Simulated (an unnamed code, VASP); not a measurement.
**KCl: VASP beside the unnamed code**

Contents of INCAR:

```
SYSTEM = KCl
PREC = Accurate
ENCUT = 520
EDIFF = 1E-6
ISMEAR = 0
SIGMA = 0.01
LREAL = .FALSE.
LASPH = .TRUE.
NELM = 100
ALGO = Normal
ISIF = 2
LWAVE = .FALSE.
LCHARG = .FALSE.
GGA = CA
NBANDS = 15
```

KPOINTS

```
regular mesh
0
G
  6 6 6
  0 0 0
```

The input POSCAR:

```
KCl
1.0
    0.0000000000      3.0393342611      3.0393342611
    3.0393342611      0.0000000000      3.0393342611
    3.0393342611      3.0393342611      0.0000000000
K Cl
1 1
Direct
    0.0000000000      0.0000000000      0.0000000000
    0.5000000000      0.5000000000      0.5000000000
```

Input for the unnamed code:

```yaml
crystal:
  lattice:
    - [0.0, 3.03933426106, 3.03933426106]
    - [3.03933426106, 0.0, 3.03933426106]
    - [3.03933426106, 3.03933426106, 0.0]
  atoms:
    - { symbol: K, position: [0.0, 0.0, 0.0] }
    - { symbol: Cl, position: [0.5, 0.5, 0.5] }
kpoints:
  mp_grid: { grid: [6, 6, 6] }
scf:
  occupations: { method: fixed }
hamiltonian:
  xc: lda
  pseudopotentials: { kind: all_electron, lapw: { basis_error: 0.001 } }
output:
  forces: true
  stress: true
  eigenvalues: true
  eigenstates:
    nscf_kmesh: { grid: [12, 12, 12] }
    de_dk: true
    e_range: [-9, 15.10735640965]
  optics:
    e_range: [0, 20]
    de: 0.2
    sigma: 0.15
    bands: { spectra_wanted_up_to: 20 }
    nscf_kmesh: { grid: [12, 12, 12] }
checkpoint:
  write: ck
  write_wavefunctions: false
```

Alike in both runs: task single point; functional LDA; k mesh 6 × 6 × 6; no spin polarisation.

|  | VASP | unnamed code |
| --- | --- | --- |
| version | VASP 6.6.1 | unnamed code |
| potentials or method | VASP PAW LDA potentials, release 64 (K_sv, Cl), cutoff 520 eV | all-electron LAPW, scalar-relativistic |
| occupations | gaussian, width 0.01 eV | fixed |

```csv
,VASP,unnamed code,unnamed code less VASP
gap on the k mesh at the Fermi level (eV),5.11,5.11,-0.003
pressure (GPa),0.1,0.0,-0.09
```

LDA's correlation is that of Perdew and Zunger in VASP and of Perdew and Wang (1992) in the unnamed code. The unnamed code ran all-electron here, and VASP with PAW potentials.

Run times:

|  | VASP | unnamed code |
| --- | --- | --- |
| wall time | not given | 20 s |
| run on | 1 core | 1 thread |
| processor | Intel Xeon Platinum 8488C (Sapphire Rapids) | Intel Xeon Platinum 8488C (Sapphire Rapids) |
| launch command | `mpirun -np 1 vasp_std > vasp.out` | `dft run input.yaml --threads 1 --pin off --max-ram 3072MiB --backend cpu --events-out ev --progress --plain --runs-dir out` |

Each run was timed once on a host shared with other jobs, which can slow it. A time includes anything else that the run computed. The unnamed code was a development build.
